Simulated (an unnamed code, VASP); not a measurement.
## One calculation of C, two programs

```
C
1.0
     2.44486    0.00000    0.00000
    -1.22243    2.11731    0.00000
     0.00000    0.00000   46.22162
C
8
Direct
  0.00000 0.00000 0.39229
  0.66667 0.33333 0.39227
  0.00000 0.00000 0.46401
  0.33333 0.66667 0.46402
  0.00000 0.00000 0.53599
  0.66667 0.33333 0.53598
  0.00000 0.00000 0.60771
  0.33333 0.66667 0.60773
```

Alike in both runs: functional LDA; k mesh 18 × 18 × 1; occupations gaussian, width 0.1 eV; no spin polarisation.

The unnamed code relaxed the structure, and its values are those at the end. VASP's run is a single point on that final structure, the one shown.

```csv
,VASP,unnamed code
version,VASP 6.6.1,unnamed code
potentials or method,"VASP PAW LDA potentials, release 64 (C)","scalar-relativistic, plane waves, PAW"
plane-wave cutoff (eV),520,420
valence electrons in the cell,32,32
```

|  | VASP | unnamed code | unnamed code less VASP |
| --- | --- | --- | --- |
| gap on the k mesh at the Fermi level (eV) | 0.02 | 0.02 | 0.000 |
| least direct gap on the mesh (eV) | 0.02 | 0.02 | 0.000 |

LDA's correlation is that of Perdew and Zunger in VASP and of Perdew and Wang (1992) in the unnamed code. The unnamed code's warnings: xc potential rough in thin density.

Time and hardware:

|  | unnamed code | VASP |
| --- | --- | --- |
| wall time | 171 s | not given |
| run on | 1 thread | 1 core |
| processor | Intel Xeon Platinum 8488C (Sapphire Rapids) | AMD EPYC 9R45 (Zen 5) |
| launch command | `dft run input.yaml --threads 1 --pin off --max-ram 2560MiB --backend cpu --events-out ev --progress --plain --runs-dir out` | `mpirun -np 1 vasp_std > vasp.out` |

Each time is that of a single run on a shared host, so it is rough. The unnamed code's time covers its whole relaxation, of 10 steps. The unnamed code was a development build. These times show the scale of the cost.
